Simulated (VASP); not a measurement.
# Zn4Se3S (Pmm2) in VASP: relaxation of cell and atoms with PBE

Aim: the relaxation of cell and atoms of Zn4Se3S with PBE.

Program: VASP 6.6.1. These are calculated values, not measurements. Logs are shortened: lines on timing, memory, paths and dates and some standing lists are left out, and cuts for length are marked.

## 1. The cell of the first run

It takes space group Pmm2 (No. 25, orthorhombic). The conventional cell has a = 4.002 Å, b = 8.009 Å, c = 5.657 Å, α = 90.00°, β = 90.00°, γ = 90.00°. Zn (site symmetry m) has 1 S at 2.37 Å and 3 Se at 2.47 to 2.49 Å within 3.1 Å. Within 3.2 Å of Zn (site symmetry mm2) lie 2 S at 2.39 Å and 2 Se at 2.48 Å. Zn (site symmetry mm2) has 4 Se at 2.47 Å within 3.3 Å. Se (site symmetry m) has 4 Zn at 2.47 to 2.48 Å within 3.3 Å. Se (site symmetry mm2) has 4 Zn at 2.47 to 2.49 Å within 3.3 Å. Within 3.1 Å of S (site symmetry mm2) lie 4 Zn at 2.37 to 2.39 Å.

## 2. Relaxation of cell and atoms, PBE

INCAR

```
SYSTEM = Zn4Se3S
ALGO = Normal
EDIFF = 1E-6
EDIFFG = -0.01
ENCUT = 600
GGA = PE
IBRION = 2
ISIF = 3
ISMEAR = 0
KPAR = 4
LASPH = .True.
LCHARG = .False.
LREAL = .False.
LWAVE = .False.
NELM = 60
NSW = 100
PREC = Accurate
SIGMA = 0.02
```

KPOINTS

```
k-points
0
Gamma
  8 4 6
  0 0 0
```

POSCAR

```
Zn4Se3S
1.0
    4.0015399000      0.0000000000      0.0000000000
    0.0000000000      8.0088897000      0.0000000000
    0.0000000000      0.0000000000      5.6569268000
Zn Se S
4 3 1
Direct
    0.0000000000      0.7407120000      0.9934720000
    0.5000000000      0.5000000000      0.5176930000
    0.0000000000      0.2592880000      0.9934720000
    0.5000000000      0.0000000000      0.4947540000
    0.5000000000      0.7448270000      0.2501230000
    0.5000000000      0.2551730000      0.2501230000
    0.0000000000      0.0000000000      0.7508930000
    0.0000000000      0.5000000000      0.7494700000
```

Potentials or basis: VASP PAW PBE potentials, release 64 (Zn, Se, S).

The run is started by

```sh
> cat potpaw_PBE.64/Zn/POTCAR potpaw_PBE.64/Se/POTCAR potpaw_PBE.64/S/POTCAR > POTCAR
> mpirun -np 4 vasp_std > vasp.out
```

OUTCAR:

```text
SYSTEM = Zn4Se3S
   EDIFF = 1E-6
   EDIFFG = -0.01
   ENCUT = 600
   GGA = PE
   IBRION = 2
   ISIF = 3
   ISMEAR = 0
   LASPH = .True.
   LREAL = .False.
   NELM = 60
   NSW = 100
   PREC = Accurate

 ion  position               nearest neighbor table
   1  0.000  0.741  0.993-   8 2.37   5 2.47   5 2.47   7 2.49
   2  0.500  0.500  0.518-   8 2.39   8 2.39   5 2.48   6 2.48
   3  0.000  0.259  0.993-   8 2.37   6 2.47   6 2.47   7 2.49
   4  0.500  0.000  0.495-   5 2.47   6 2.47   7 2.47   7 2.47
   5  0.500  0.745  0.250-   4 2.47   1 2.47   1 2.47   2 2.48
   6  0.500  0.255  0.250-   4 2.47   3 2.47   3 2.47   2 2.48
   7  0.000  0.000  0.751-   4 2.47   4 2.47   1 2.49   3 2.49
   8  0.000  0.500  0.749-   1 2.37   3 2.37   2 2.39   2 2.39

  LATTYP: Found a simple orthorhombic cell.
 ALAT       =     4.0015399000
 B/A-ratio  =     1.4136874657
 C/A-ratio  =     2.0014519160

  Lattice vectors:

 A1 = (  -4.0015399000,   0.0000000000,   0.0000000000)
 A2 = (   0.0000000000,   0.0000000000,   5.6569268000)
 A3 = (   0.0000000000,   8.0088897000,   0.0000000000)

Analysis of symmetry for initial positions (statically):
=====================================================================
 Subroutine PRICEL returns:
 Original cell was already a primitive cell.

 Routine SETGRP: Setting up the symmetry group for a
 simple orthorhombic supercell.

 Subroutine GETGRP returns: Found  4 space group operations
 (whereof  4 operations were pure point group operations)
 out of a pool of  8 trial point group operations.

The static configuration has the point symmetry C_2v.

Analysis of symmetry for dynamics (positions and initial velocities):
=====================================================================
 Subroutine PRICEL returns:
 Original cell was already a primitive cell.

 Routine SETGRP: Setting up the symmetry group for a
 simple orthorhombic supercell.

 Subroutine GETGRP returns: Found  4 space group operations
 (whereof  4 operations were pure point group operations)
 out of a pool of  8 trial point group operations.

The dynamic configuration has the point symmetry C_2v.

 Subroutine INISYM returns: Found  4 space group operations
 (whereof  4 operations are pure point group operations),
[... 177 lines left out ...]
     0.000000000  0.000000000  5.656926800     0.000000000  0.000000000  0.176774428

 POSITION                                       TOTAL-FORCE (eV/Angst)
 -----------------------------------------------------------------------------------
      0.00000      5.93228      5.62000        -0.000000     -0.003267     -0.004283
      2.00077      4.00444      2.92855        -0.000000      0.000000      0.005711
      0.00000      2.07661      5.62000        -0.000000      0.003267     -0.004283
      2.00077      0.00000      2.79879        -0.000000      0.000000     -0.000860
      2.00077      5.96524      1.41493         0.000000     -0.001095      0.000761
      2.00077      2.04365      1.41493        -0.000000      0.001095      0.000761
      0.00000      0.00000      4.24775        -0.000000      0.000000      0.001565
      0.00000      4.00444      4.23970        -0.000000      0.000000      0.000627
 -----------------------------------------------------------------------------------
    total drift:                                0.000000      0.000000     -0.000482

  FREE ENERGIE OF THE ION-ELECTRON SYSTEM (eV)
  ---------------------------------------------------
  free  energy   TOTEN  =       -24.9010924916 eV

  energy  without entropy=      -24.9010924916  energy(sigma->0) =      -24.90109249

--------------------------------------- Ionic step        2  -------------------------------------------

 number of electron      72.0000031 magnetization

 Free energy of the ion-electron system (eV)
  ---------------------------------------------------
  ext. energy  EPLUGINS =         0.00000000
  ---------------------------------------------------
  free energy    TOTEN  =       -24.90136740 eV

  energy without entropy =      -24.90136740  energy(sigma->0) =      -24.90136740

 E-fermi :   1.5952     XC(G=0):  -9.2422

 val. band max:        1.4956005727   @ k =   0.0000   0.0000   0.0000
 cond. band min:       2.7636449606   @ k =   0.0000   0.0000   0.0000
 fundamental gap:      1.2680443879
 Fermi energy:         1.5951612365

 k-point     1 :       0.0000    0.0000    0.0000
  band No.  band energies     occupation
      1     -11.5778      2.00000
      2     -10.8409      2.00000
      3     -10.8211      2.00000
      4     -10.5519      2.00000
      5      -4.9757      2.00000
      6      -4.9742      2.00000
[... 1093 lines left out ...]
     42       6.5435      0.00000
     43       6.9498      0.00000

 [... further k-points ...]

------------------------ aborting loop because EDIFF is reached ----------------------------------------

  FORCE on cell =-STRESS in cart. coord.  units (eV):
  Direction    XX          YY          ZZ          XY          YZ          ZX
  --------------------------------------------------------------------------------------
  -------------------------------------------------------------------------------------
  Total       -0.0327273     -0.0308940     -0.0323535      0.0000000      0.0000000      0.0000000
  in kB       -0.2882025     -0.2720583     -0.2849113      0.0000000      0.0000000      0.0000000
  external PRESSURE =      -0.2817240 kB  Pullay stress =       0.0000000 kB

 VOLUME and BASIS-vectors are now :
 -----------------------------------------------------------------------------
  energy-cutoff  :      600.00
  volume of cell :      181.94
      direct lattice vectors                 reciprocal lattice vectors
     4.006376854  0.000000000  0.000000000     0.249602081  0.000000000  0.000000000
     0.000000000  8.018239862  0.000000000     0.000000000  0.124715650  0.000000000
     0.000000000  0.000000000  5.663590602     0.000000000  0.000000000  0.176566435

 POSITION                                       TOTAL-FORCE (eV/Angst)
 -----------------------------------------------------------------------------------
      4.00638      5.93905      5.62641        -0.000000     -0.002327     -0.001257
      2.00319      4.00912      2.93228         0.000000      0.000000      0.001230
      4.00638      2.07919      5.62641        -0.000000      0.002327     -0.001257
      2.00319      0.00000      2.80204         0.000000      0.000000      0.000224
      2.00319      5.97215      1.41663         0.000000     -0.001224      0.000006
      2.00319      2.04609      1.41663         0.000000      0.001224      0.000006
      4.00638      0.00000      4.25283         0.000000      0.000000     -0.001191
      4.00638      4.00912      4.24472         0.000000      0.000000      0.002239
 -----------------------------------------------------------------------------------
    total drift:                                0.000000      0.000000     -0.000496

  FREE ENERGIE OF THE ION-ELECTRON SYSTEM (eV)
  ---------------------------------------------------
  free  energy   TOTEN  =       -24.9013674041 eV

  energy  without entropy=      -24.9013674041  energy(sigma->0) =      -24.90136740

 reached required accuracy - stopping structural energy minimisation
```

OSZICAR:

```text
N       E                     dE             d eps       ncg     rms          rms(c)
DAV:   1     0.587752386754E+03    0.58775E+03   -0.35814E+04  5160   0.212E+03
DAV:   2     0.510009812125E+02   -0.53675E+03   -0.52384E+03  5176   0.461E+02
DAV:   3    -0.227865964413E+02   -0.73788E+02   -0.72746E+02  5696   0.156E+02
DAV:   4    -0.261632636500E+02   -0.33767E+01   -0.33637E+01  6149   0.318E+01
[... 15 lines left out ...]
DAV:   3    -0.249016730909E+02    0.94447E-03   -0.12927E-03  5651   0.202E-01    0.132E-01
DAV:   4    -0.249013986579E+02    0.27443E-03   -0.20182E-04  5700   0.142E-01    0.538E-02
DAV:   5    -0.249013651352E+02    0.33523E-04   -0.41409E-05  6526   0.158E-01    0.113E-02
DAV:   6    -0.249013669354E+02   -0.18001E-05   -0.30210E-05  6209   0.702E-02    0.544E-03
DAV:   7    -0.249013674041E+02   -0.46876E-06   -0.30441E-06  4544   0.163E-02
   2 F= -.24901367E+02 E0= -.24901367E+02  d E =-.274912E-03
```

It took 7.9 min on 4 MPI ranks of Oxide Virtual Turin-like, shared host; peak memory 0.65 GiB.

Results:

```yaml
Free_energy: -24.9014 eV
Relaxed_volume: 22.74 Å³/atom
Relaxed_cell: a = 4.006 Å, b = 8.018 Å, c = 5.664 Å, α = 90.00°, β = 90.00°, γ = 90.00°
Space_group_after_relaxing_to_0.1_Å: Pmm2 (No. 25)
Energy_gained_by_relaxing: 0.0 meV/atom
Ionic_steps: 2
Pressure_after_relaxing: 0.0 GPa
Band_gap_on_the_k_mesh: 1.27 eV
```

Forces on the atoms (eV/Å):
```
Zn   0.000 -0.002 -0.001
Zn   0.000  0.000  0.001
Zn   0.000  0.002 -0.001
Zn   0.000  0.000  0.000
Se   0.000 -0.001  0.000
Se   0.000  0.001  0.000
Se   0.000  0.000 -0.001
S    0.000  0.000  0.002
```

The path:
| step | energy change (eV) | largest force (eV/Å) | pressure (GPa) | volume (Å³) |
| --- | --- | --- | --- | --- |
| 1 | 0.0000 | 0.0057 | 0.17 | 181.29 |
| 2 | -0.0003 | 0.0026 | -0.03 | 181.94 |

Final structure:
```
Zn Se S
1.0
     4.00638    0.00000    0.00000
     0.00000    8.01824    0.00000
     0.00000    0.00000    5.66359
Zn Se S
4 3 1
Direct
  0.00000 0.74069 0.99344
  0.50000 0.50000 0.51774
  0.00000 0.25931 0.99344
  0.50000 0.00000 0.49475
  0.50000 0.74482 0.25013
  0.50000 0.25518 0.25013
  0.00000 0.00000 0.75091
  0.00000 0.50000 0.74948
```
